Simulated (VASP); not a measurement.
# CsI (P4/mmm) in VASP: single point with r2SCAN

Aim: the single point of CsI with r2SCAN.

Everything below comes from runs of VASP 6.6.1. Logs are shortened: lines on timing, memory, paths and dates and some standing lists are left out, and cuts for length are marked.

## Step 1: The cell of the first run

Symmetry: P4/mmm, No. 123, tetragonal system. Conventional cell: a = 4.681 Å, b = 4.681 Å, c = 4.795 Å, α = 90.00°, β = 90.00°, γ = 90.00°. Within 5.4 Å of Cs (site symmetry 4/mmm) lie 8 I at 4.09 Å and 6 Cs at 4.68 to 4.80 Å. Within 5.4 Å of I (site symmetry 4/mmm) lie 8 Cs at 4.09 Å and 6 I at 4.68 to 4.80 Å.

## Step 2: Single point, r2SCAN (strain +0.025 along x and y, +0.050 along z)

Input file POSCAR:

```
CsI
1.0
    4.6808675000      0.0000000000      0.0000000000
    0.0000000000      4.6808675000      0.0000000000
    0.0000000000      0.0000000000      4.7950350000
Cs I
1 1
Direct
    0.0000000000      0.0000000000      0.0000000000
    0.5000000000      0.5000000000      0.5000000000
```

Input file INCAR.step1:

```
  ALGO = Normal
  EDIFF = 1E-4
  ENCUT = 520
  GGA = PE
  ISMEAR = 0
  LASPH = True
  LCHARG = False
  LREAL = False
  LWAVE = True
  NBANDS = 15
  NELM = 60
  PREC = Accurate
  SIGMA = 0.05
```

Input file INCAR.step2:

```
  ALGO = Normal
  EDIFF = 1E-6
  ENCUT = 520
  ISIF = 2
  ISMEAR = 0
  ISTART = 1
  LASPH = True
  LCHARG = True
  LELF = True
  LMIXTAU = True
  LREAL = False
  LVHAR = True
  LWAVE = False
  METAGGA = R2SCAN
  NBANDS = 15
  NELM = 60
  PREC = Accurate
  SIGMA = 0.05
```

Input file KPOINTS:

```
k-points
0
Gamma
  6 6 6
```

Potentials or basis: VASP PAW PBE potentials, release 64 (Cs_sv, I).

Started as:

```sh
$ cat potpaw_PBE.64/Cs_sv/POTCAR potpaw_PBE.64/I/POTCAR > POTCAR
$ cp INCAR.step1 INCAR
$ mpirun -np 1 vasp_std > vasp.out
$ cp INCAR.step2 INCAR
$ mpirun -np 1 vasp_std > vasp.out
```

OUTCAR:

```text
EDIFF = 1E-6
   ENCUT = 520
   ISIF = 2
   ISMEAR = 0
   ISTART = 1
   LASPH = True
   LREAL = False
   METAGGA = R2SCAN
   NELM = 60
   PREC = Accurate

 ion  position               nearest neighbor table
   1  0.000  0.000  0.000-
   2  0.500  0.500  0.500-

  LATTYP: Found a simple tetragonal cell.
 ALAT       =     4.6808675000
 C/A-ratio  =     1.0243902439

  Lattice vectors:

 A1 = (   4.6808675000,   0.0000000000,   0.0000000000)
 A2 = (   0.0000000000,   4.6808675000,   0.0000000000)
 A3 = (   0.0000000000,   0.0000000000,   4.7950350000)

Analysis of symmetry for initial positions (statically):
=====================================================================
 Subroutine PRICEL returns:
 Original cell was already a primitive cell.

 Routine SETGRP: Setting up the symmetry group for a
 simple tetragonal supercell.

 Subroutine GETGRP returns: Found 16 space group operations
 (whereof 16 operations were pure point group operations)
 out of a pool of 16 trial point group operations.

The static configuration has the point symmetry D_4h.

Analysis of symmetry for dynamics (positions and initial velocities):
=====================================================================
 Subroutine PRICEL returns:
 Original cell was already a primitive cell.

 Routine SETGRP: Setting up the symmetry group for a
 simple tetragonal supercell.

 Subroutine GETGRP returns: Found 16 space group operations
 (whereof 16 operations were pure point group operations)
 out of a pool of 16 trial point group operations.

The dynamic configuration has the point symmetry D_4h.

 Subroutine INISYM returns: Found 16 space group operations
 (whereof 16 operations are pure point group operations),
 and found     1 'primitive' translations

----------------------------------------------------------------------------------------

                                     Primitive cell

  volume of cell :     105.0617

  direct lattice vectors                    reciprocal lattice vectors
     4.680867500  0.000000000  0.000000000     0.213635613  0.000000000  0.000000000
     0.000000000  4.680867500  0.000000000     0.000000000  0.213635613  0.000000000
     0.000000000  0.000000000  4.795035000     0.000000000  0.000000000  0.208549051

  length of vectors
     4.680867500  4.680867500  4.795035000     0.213635613  0.213635613  0.208549051

  position of ions in fractional coordinates (direct lattice)
     0.000000000  0.000000000  0.000000000
     0.500000000  0.500000000  0.500000000

  ion indices of the primitive-cell ions
   primitive index   ion index
                 1           1
                 2           2

----------------------------------------------------------------------------------------

 KPOINTS: k-points

Automatic generation of k-mesh.
 Grid dimensions read from file:
 generate k-points for:    6    6    6

 Generating k-lattice:

  Cartesian coordinates                     Fractional coordinates (reciprocal lattice)
     0.035605936  0.000000000  0.000000000     0.166666667  0.000000000  0.000000000
     0.000000000  0.035605936  0.000000000     0.000000000  0.166666667  0.000000000
     0.000000000  0.000000000  0.034758175     0.000000000  0.000000000  0.166666667

  Length of vectors
     0.035605936  0.035605936  0.034758175

  Shift w.r.t. Gamma in fractional coordinates (k-lattice)
     0.000000000  0.000000000  0.000000000

 Subroutine IBZKPT returns following result:
 ===========================================

 Found     40 irreducible k-points:

 Following reciprocal coordinates:
            Coordinates               Weight
  0.000000  0.000000  0.000000      1.000000
  0.166667  0.000000  0.000000      4.000000
  0.333333  0.000000  0.000000      4.000000
  0.500000  0.000000  0.000000      2.000000
  0.166667  0.166667  0.000000      4.000000
  0.333333  0.166667  0.000000      8.000000
[... 16 lines left out ...]
  0.333333  0.000000  0.333333      8.000000
  0.500000  0.000000  0.333333      4.000000
 [... further k-points ...]
   k-points           NKPTS =     40   k-points in BZ     NKDIM =     40   number of bands    NBANDS=     15
   number of dos      NEDOS =    301   number of ions     NIONS =      2
   total plane-waves  NPLWV =  46656
   dimension x,y,z NGX =    36 NGY =   36 NGZ =   36
   dimension x,y,z NGXF=    72 NGYF=   72 NGZF=   72
   ions per type =               1   1
   NGX,Y,Z   is equivalent  to a cutoff of  12.79, 12.79, 12.48 a.u.
   NGXF,Y,Z  is equivalent  to a cutoff of  25.57, 25.57, 24.96 a.u.
 SYSTEM =  unknown system
   PREC   = accura    normal or accurate (medium, high low for compatibility)
   ISTART =      1    job   : 0-new  1-cont  2-samecut
   ICHARG =      0    charge: 1-file 2-atom 10-const
   ISPIN  =      1    spin polarized calculation?
   LNONCOLLINEAR =      F non collinear calculations
   LSORBIT =      F    spin-orbit coupling
   LASPH  =      T    aspherical Exc in radial PAW
   ENCUT  =  520.0 eV  38.22 Ry    6.18 a.u.   8.70  8.70  8.92*2*pi/ulx,y,z
   NELM   =     60;   NELMIN=  2; NELMDL=  0     # of ELM steps
   EDIFF  = 0.1E-05   stopping-criterion for ELM
   LREAL  =      F    real-space projection
   EDIFFG = 0.1E-04   stopping-criterion for IOM
   NSW    =      0    number of steps for IOM
   IBRION =     -1    ionic relax: 0-MD 1-quasi-New 2-CG
   NFREE  =      0    steps in history (QN), initial steepest desc. (CG)
   ISIF   =      2    stress and relaxation
   ISYM   =      2    0-nonsym 1-usesym 2-fastsym
   POTIM  = 0.5000    time-step for ionic-motion
   TEBEG  =    0.0;   TEEND  =   0.0 temperature during run
   PSTRESS=    0.0 pullay stress
   NELECT =      16.0000    total number of electrons
   NUPDOWN=      -1.0000    fix difference up-down
   EMIN   =  10.00;   EMAX   =-10.00  energy-range for DOS
   EFERMI =   0.00;   METHOD = LEGACY
   ISMEAR =     0;   SIGMA  =   0.05  broadening in eV -4-tet -1-fermi 0-gaus
   EFERMI_NEDOS =   21; number of points for ismear=-14 and -15
   IALGO  =     38    algorithm
   IMIX   =      4    mixing-type and parameters
     AMIX     =   0.40;   BMIX     =  1.00
     AMIX_MAG =   1.60;   BMIX_MAG =  1.00
  volume/ion in A,a.u.               =      52.53       354.50
  Fermi-wavevector in a.u.,A,eV,Ry     =   0.874245  1.652084 10.399000  0.764305
  Thomas-Fermi vector in A             =   1.993749
   LORBIT       =      0    0 simple, 1 ext, 2 COOP (PROOUT), +10 PAW based schemes
   METAGGA = R2SCAN    functional components
   LHFCALC =     F    Hartree Fock is set to
   AEXX    =    0.0000 exact exchange contribution
   IVDW    =     0    specifies the selected vdW correction
   LEPSILON=     F    determine dielectric tensor
   LRPA    =     F    only Hartree local field effects (RPA)
 non-spin polarized calculation
 Gauss-broadening in eV      SIGMA  =   0.05
  energy-cutoff  :      520.00
  volume of cell :      105.06
 maximum number of plane-waves:      2864
 NGX is ok and might be reduce to    36
   NGX = 17   NGY = 17   NGZ = 17

 number of electron      15.9999998 magnetization

 Free energy of the ion-electron system (eV)
  ---------------------------------------------------
  ext. energy  EPLUGINS =         0.00000000
  ---------------------------------------------------
  free energy    TOTEN  =       -53.10869895 eV

  energy without entropy =      -53.10869895  energy(sigma->0) =      -53.10869895

 E-fermi :   0.2152     XC(G=0):  -7.6883

 val. band max:       -0.0080848775   @ k =   0.5000   0.0000   0.5000
 cond. band min:       4.2091100292   @ k =   0.0000   0.0000   0.0000
 fundamental gap:      4.2171949066
 Fermi energy:         0.2151671595

 k-point     1 :       0.0000    0.0000    0.0000
  band No.  band energies     occupation
      1     -21.1411      2.00000
      2     -10.8629      2.00000
      3      -7.4897      2.00000
      4      -7.4748      2.00000
      5      -7.4748      2.00000
      6      -0.2049      2.00000
      7      -0.1045      2.00000
      8      -0.1045      2.00000
      9       4.2091      0.00000
     10       4.6808      0.00000
     11       4.7289      0.00000
     12       8.1005      0.00000
     13       8.1005      0.00000
     14       8.2576      0.00000
     15      10.3240      0.00000

 k-point     2 :       0.1667    0.0000    0.0000
  band No.  band energies     occupation
      1     -21.1366      2.00000
      2     -10.8601      2.00000
      3      -7.5126      2.00000
      4      -7.4779      2.00000
      5      -7.4639      2.00000
      6      -0.4969      2.00000
      7      -0.2288      2.00000
      8      -0.1228      2.00000
      9       4.7049      0.00000
     10       4.8763      0.00000
     11       5.2640      0.00000
     12       8.0085      0.00000
     13       8.1396      0.00000
     14       8.2225      0.00000
     15       9.4250      0.00000

 k-point     3 :       0.3333    0.0000    0.0000
  band No.  band energies     occupation
      1     -21.1276      2.00000
      2     -10.8558      2.00000
      3      -7.5804      2.00000
      4      -7.4542      2.00000
      5      -7.4419      2.00000
      6      -1.1144      2.00000
      7      -0.2785      2.00000
      8      -0.1610      2.00000
      9       5.2776      0.00000
     10       5.8480      0.00000
     11       6.4139      0.00000
     12       8.0018      0.00000
     13       8.0424      0.00000
     14       8.0729      0.00000
     15       8.5244      0.00000
[... 343 lines left out ...]
 k-point    23 :       0.3333    0.0000    0.3333
  band No.  band energies     occupation
      1     -21.1181      2.00000
      2     -10.7881      2.00000
      3      -7.6817      2.00000
      4      -7.5993      2.00000
      5      -7.4218      2.00000
      6      -0.9187      2.00000
      7      -0.7061      2.00000
      8      -0.0855      2.00000
      9       5.1800      0.00000
     10       5.8015      0.00000
     11       6.9392      0.00000
     12       7.4537      0.00000
     13       7.5004      0.00000
     14       8.0778      0.00000
     15       9.3337      0.00000

 k-point    24 :       0.5000    0.0000    0.3333
  band No.  band energies     occupation
      1     -21.1138      2.00000
      2     -10.7601      2.00000
      3      -7.7247      2.00000
      4      -7.6497      2.00000
      5      -7.4134      2.00000
      6      -0.9928      2.00000
      7      -0.7043      2.00000
      8      -0.0535      2.00000
      9       5.0069      0.00000
     10       5.7087      0.00000
     11       6.9174      0.00000
     12       6.9686      0.00000
     13       7.8585      0.00000
     14       9.0893      0.00000
     15       9.6527      0.00000

 [... further k-points ...]

------------------------ aborting loop because EDIFF is reached ----------------------------------------

  FORCE on cell =-STRESS in cart. coord.  units (eV):
  Direction    XX          YY          ZZ          XY          YZ          ZX
  --------------------------------------------------------------------------------------
  -------------------------------------------------------------------------------------
  Total       -0.3590214     -0.3590214     -0.6255447      0.0000000      0.0000000      0.0000000
  in kB       -5.4750296     -5.4750296     -9.5394745      0.0000000      0.0000000      0.0000000
  external PRESSURE =      -6.8298446 kB  Pullay stress =       0.0000000 kB

 VOLUME and BASIS-vectors are now :
 -----------------------------------------------------------------------------
  energy-cutoff  :      520.00
  volume of cell :      105.06
      direct lattice vectors                 reciprocal lattice vectors
     4.680867500  0.000000000  0.000000000     0.213635613  0.000000000  0.000000000
     0.000000000  4.680867500  0.000000000     0.000000000  0.213635613  0.000000000
     0.000000000  0.000000000  4.795035000     0.000000000  0.000000000  0.208549051

 POSITION                                       TOTAL-FORCE (eV/Angst)
 -----------------------------------------------------------------------------------
      0.00000      0.00000      0.00000         0.000000      0.000000      0.000000
      2.34043      2.34043      2.39752         0.000000      0.000000      0.000000
 -----------------------------------------------------------------------------------
    total drift:                                0.000000      0.000000      0.000000

  FREE ENERGIE OF THE ION-ELECTRON SYSTEM (eV)
  ---------------------------------------------------
  free  energy   TOTEN  =       -53.1086989458 eV

  energy  without entropy=      -53.1086989458  energy(sigma->0) =      -53.10869895
```

Run time: 4.7 min. Hardware: 1 thread of Intel Xeon 8259CL, shared host; peak memory 0.25 GiB.

What came out:

```yaml
Free_energy: -53.1087 eV
Pressure: -0.7 GPa
Band_gap_on_the_k_mesh: 4.22 eV (least direct gap 4.31 eV)
```

Levels at points of the mesh, in eV from the valence-band top:
| k point | band 4 | band 5 | band 6 | band 7 | band 8 | band 9 | band 10 | band 11 | band 12 | band 13 |
| --- | --- | --- | --- | --- | --- | --- | --- | --- | --- | --- |
| (0.00, 0.00, 0.00) | -7.47 | -7.47 | -0.20 | -0.10 | -0.10 | 4.22 | 4.69 | 4.74 | 8.11 | 8.11 |
| (0.50, 0.00, 0.00) | -7.43 | -7.42 | -1.37 | -0.30 | -0.17 | 5.66 | 6.69 | 6.92 | 7.35 | 8.16 |
| (0.50, 0.50, 0.00) | -7.75 | -7.40 | -0.84 | -0.84 | -0.09 | 4.76 | 5.32 | 6.49 | 6.49 | 9.81 |
| (0.00, 0.00, 0.50) | -7.43 | -7.43 | -1.36 | -0.20 | -0.20 | 5.60 | 6.67 | 6.78 | 7.38 | 8.31 |
| (0.50, 0.00, 0.50) | -7.71 | -7.40 | -0.85 | -0.81 | 0.00 | 4.71 | 5.48 | 6.63 | 6.70 | 9.52 |
| (0.50, 0.50, 0.50) | -7.68 | -7.63 | -1.14 | -1.14 | -1.11 | 7.32 | 7.43 | 7.43 | 7.92 | 8.10 |

Caveat: the cell differs from its parent crystal (strain +0.025 along x and y, +0.050 along z); the PAW data sets were made with another functional, which shifts forces and pressure a little; spin-orbit coupling is left out, which moves the levels of the heavy elements.
